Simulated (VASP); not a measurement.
Wanted: the native input for a VASP 6.6.1 run.

| Item | Value |
| --- | --- |
| Task | single point |
| Functional | PBE |
| Potentials or basis | VASP PAW PBE potentials, release 64 (Mg, Ni, S) |
| Cutoff | 520 eV |
| k mesh | 10 × 10 × 4 |
| Occupations | gaussian, width 0.1 eV |
| Spin | no spin polarisation |
| Dipole correction | no |
| Further INCAR settings | ALGO = Normal; EDIFF = 1e-07; NBANDS = 40 |

The structure of Mg5NiS6 lies in POSCAR:

```
Mg5NiS6
1.0
    3.6573029037      0.0000000000      0.0000000000
    0.0000000000      3.6573029037      0.0000000000
    0.0000000000      0.0000000000     15.3485626336
Mg Ni S
5 1 6
Direct
    0.0000000000      0.0000000000      0.6593202642
    0.5000000000      0.5000000000      0.8276610527
    0.0000000000      0.0000000000      0.0000000000
    0.5000000000      0.5000000000      0.1723389473
    0.0000000000      0.0000000000      0.3406797358
    0.5000000000      0.5000000000      0.5000000000
    0.0000000000      0.0000000000      0.8289311433
    0.5000000000      0.5000000000      0.0000000000
    0.0000000000      0.0000000000      0.1710688567
    0.5000000000      0.5000000000      0.3466365563
    0.0000000000      0.0000000000      0.5000000000
    0.5000000000      0.5000000000      0.6533634437
```

One way to write it, as run:

INCAR

```
ALGO = Normal
EDIFF = 1E-7
ENCUT = 520
GGA = PE
ISIF = 2
ISMEAR = 0
LASPH = T
LCHARG = T
LELF = T
LREAL = F
LVHAR = T
LWAVE = F
NBANDS = 40
NELM = 80
PREC = Accurate
SIGMA = 0.1
```

KPOINTS

```
k-points
0
Gamma
  10 10 4
```

Potentials or basis: VASP PAW PBE potentials, release 64 (Mg, Ni, S).

Run with:

```sh
$ cat potpaw_PBE.64/Mg/POTCAR potpaw_PBE.64/Ni/POTCAR potpaw_PBE.64/S/POTCAR > POTCAR
$ mpirun -np 1 vasp_std > vasp.out
```

It gave:

* Pressure: -0.2 GPa
* Largest force: 0.027 eV/Å
* Band gap on the k mesh: zero (bands 28 and 29 overlap by 1.38 eV)

Caveat: the run has no spin polarisation.

It took 6.6 min on 1 thread of Intel(R) Xeon(R) 6975P-C (Granite Rapids), with other jobs on the host, peak memory 0.58 GiB.
